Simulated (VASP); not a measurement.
The system is RbBr.

```
Rb Br
1.0
     2.74872    1.58698    4.51250
    -2.74872    1.58698    4.51250
     0.00000   -3.17395    4.51250
Rb Br
1 1
Direct
  0.99979 0.99979 0.99979
  0.24897 0.24897 0.24897
```

Base run:

| Item | Value |
| --- | --- |
| Program | VASP 6.6.1 |
| Functional | PBE |
| Potentials or basis | VASP PAW PBE potentials, release 64 (Rb_sv, Br) |
| Cutoff | 520 eV |
| k mesh | 6 × 6 × 6 |
| Occupations | gaussian, width 0.02 eV |
| Spin | no spin polarisation |

Its results: band gap on the k mesh 4.05 eV (least direct gap 4.13 eV); pressure 0.0 GPa.

Q: After a change of settings the same cell gave: band gap on the k mesh 4.63 eV (least direct gap 4.70 eV); pressure -0.1 GPa. Which change was it?
A. functional from PBE to HSE06; further incar settings from ALGO = Normal; EDIFF = 1e-07; NBANDS = 15 to ALGO = Normal; EDIFF = 1e-06; NBANDS = 15
B. functional from PBE to r2SCAN; further incar settings from ALGO = Normal; EDIFF = 1e-07; NBANDS = 15 to ALGO = Normal; EDIFF = 1e-06; NBANDS = 15
C. further incar settings from ALGO = Normal; EDIFF = 1e-07; NBANDS = 15 to ALGO = Normal; EDIFF = 1e-06; NBANDS = 15

A: B.

Caveats: the PAW data sets were made with another functional, which shifts forces and pressure a little (at least some runs).

Cost: 5 timed runs behind this (inputs of 2 atoms) needed 43 s to 40 min of wall time each (median 84 s), on 1 to 4 MPI ranks of Intel Xeon Platinum 8175M (Skylake/Cascade Lake) or Intel Xeon Platinum 8559C (Emerald Rapids). The hosts were shared, so the times are rough.
